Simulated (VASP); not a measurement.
Sb:

```
Sb
1.0
     2.89957    0.00000    0.00000
     0.00000    2.89957    0.00000
     0.00000    0.00000    2.89957
Sb
1
Cartesian
  0.0000 0.0000 0.0000
```

This isn't the form of Sb at room conditions, which is rhombohedral.

- Program: VASP 6.6.1
- Task: relaxation of cell and atoms
- Functional: r2SCAN
- Potentials or basis: VASP PAW PBE potentials, release 64 (Sb)
- Cutoff: 550 eV
- k mesh: 8 × 8 × 8
- Occupations: gaussian, width 0.1 eV
- Spin: no spin polarisation

At the start: pressure 17.3 GPa; volume 24.38 Å³/atom.

Problem. How do energy, volume and symmetry change on relaxing?

Solution. Over 3 steps the energy falls by 245.9 meV/atom and the volume is 29.76 Å³/atom (+22.1 %); space group Pm-3m (No. 221, to 0.1 Å) before and after.

Step by step:
| step | energy change (eV) | largest force (eV/Å) | pressure (GPa) | volume (Å³) |
| --- | --- | --- | --- | --- |
| 1 | 0.0000 | 0.0000 | 17.29 | 24.38 |
| 2 | -0.1141 | 0.0000 | -6.96 | 34.89 |
| 3 | -0.2459 | 0.0000 | -0.14 | 29.76 |

Final structure:
```
CELL_PARAMETERS angstrom
3.09894 0.00000 0.00000
0.00000 3.09894 0.00000
0.00000 0.00000 3.09894
ATOMIC_POSITIONS crystal
Sb 0.00000 0.00000 0.00000
```

Caveat: the volume moved by over 15 % at a fixed basis, so the end points are rough; the PAW data sets were made with another functional, which shifts forces and pressure a little; an odd number of electrons without spin polarisation forces a metal; a magnetic or distorted state may lie lower.

The r2SCAN cell relaxation behind this took 2.2 min on one MPI rank of Intel Xeon 8481C. Command: `mpirun -np 1 vasp_std > vasp.out`. The host was shared with other jobs.
